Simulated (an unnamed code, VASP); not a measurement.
# Two plane-wave programs on Sr3CuH2

```xyz
6
Lattice="6.0833 0.0000 0.0000 -3.0416 5.2683 0.0000 0.0000 0.0000 3.5038" Properties=species:S:1:pos:R:3 pbc="T T T"
Sr    3.0416    0.0000    1.7519
Sr    1.5208    2.6341    1.7519
Sr   -1.5208    2.6341    1.7519
Cu    0.0000    0.0000    0.0000
H     0.0000    3.5122    0.0000
H     3.0416    1.7561    0.0000
```

Change from the starting cell: species swapped into the GdB2Rh3 type (P6/mmm, No. 191).

Alike in both runs: task single point; functional PBE; k mesh 3 × 3 × 6; occupations gaussian, width 0.1 eV; no spin polarisation.

|  | VASP | unnamed code |
| --- | --- | --- |
| version | VASP 6.6.1 | unnamed code |
| potentials or method | VASP PAW PBE potentials, release 64 (Sr_sv, Cu, H) | scalar-relativistic, plane waves, PAW |
| plane-wave cutoff (eV) | 520 | 420 |
| valence electrons in the cell | 43 | 51 |

```tsv
	VASP	unnamed code	unnamed code less VASP
gap on the k mesh at the Fermi level (eV)	none	none	-
pressure (GPa)	8.0	7.7	-0.30
traceless stress, the component that is largest in VASP (GPa)	-9.83	-9.81	+0.019
```

A gap of «none» marks a metal or a gap that the smearing closes. VASP's potentials hold 43 valence electrons a cell and the unnamed code's 51, so a difference there can come from the potentials and not from the codes.

The k mesh is coarse, so the values compare programs but aren't converged.

Cost of the runs:

- unnamed code: 2.4 s of wall time on 1 thread of an Arm Neoverse V2, started by `dft run input.yaml --threads 1 --pin off --max-ram 2560MiB --backend cpu --events-out ev --progress --plain --runs-dir out`.

Each time is that of a single run on a host shared with other jobs, which can slow it. A time includes anything else that the run computed. The unnamed code was a development build.
